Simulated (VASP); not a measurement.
Set up this calculation in VASP 6.6.1, as the native input.

```yaml
Task: single point
Functional: LDA
Potentials_or_basis: VASP PAW LDA potentials, release 64 (Ga_d)
Cutoff: 500 eV
k_mesh: 16 × 16 × 9
Occupations: fermi-dirac, width 0.05 eV
Spin: no spin polarisation
Dipole_correction: no
Further_INCAR_settings: ALGO = Normal; EDIFF = 1e-06; NBANDS = 20
```

The structure of Ga lies in POSCAR:

```
Ga
1.0
    2.2895761707      0.0000000000      0.0000000000
   -1.1447880853      1.9828311277      0.0000000000
    0.0000000000      0.0000000000      3.7872191412
Ga
2
Direct
    0.3333333333      0.6666666667      0.2500000000
    0.6666666667      0.3333333333      0.7500000000
```

This isn't the form of Ga at room conditions, which is orthorhombic.

The input as run:

INCAR

```
ALGO = Normal
EDIFF = 1E-6
ENCUT = 500
GGA_COMPAT = F
ISIF = 2
ISMEAR = -1
LASPH = T
LCHARG = F
LREAL = F
LWAVE = F
NBANDS = 20
NELM = 120
PREC = Accurate
SIGMA = 0.05
```

KPOINTS

```
k-points
0
Gamma
  16 16 9
```

Potentials or basis: VASP PAW LDA potentials, release 64 (Ga_d).

Launch:

```sh
$ cat potpaw_LDA.64/Ga_d/POTCAR > POTCAR
$ mpirun -np 1 vasp_std > vasp.out
```

It gave:

The pressure is 241.1 GPa. The band gap on the k mesh is zero (bands 13 and 14 overlap by 9.61 eV).

Caveat: the cell stands under pressure.

Wall time 37 s on 1 thread of Intel Xeon 8481C, on a shared host, peak memory 0.15 GiB.
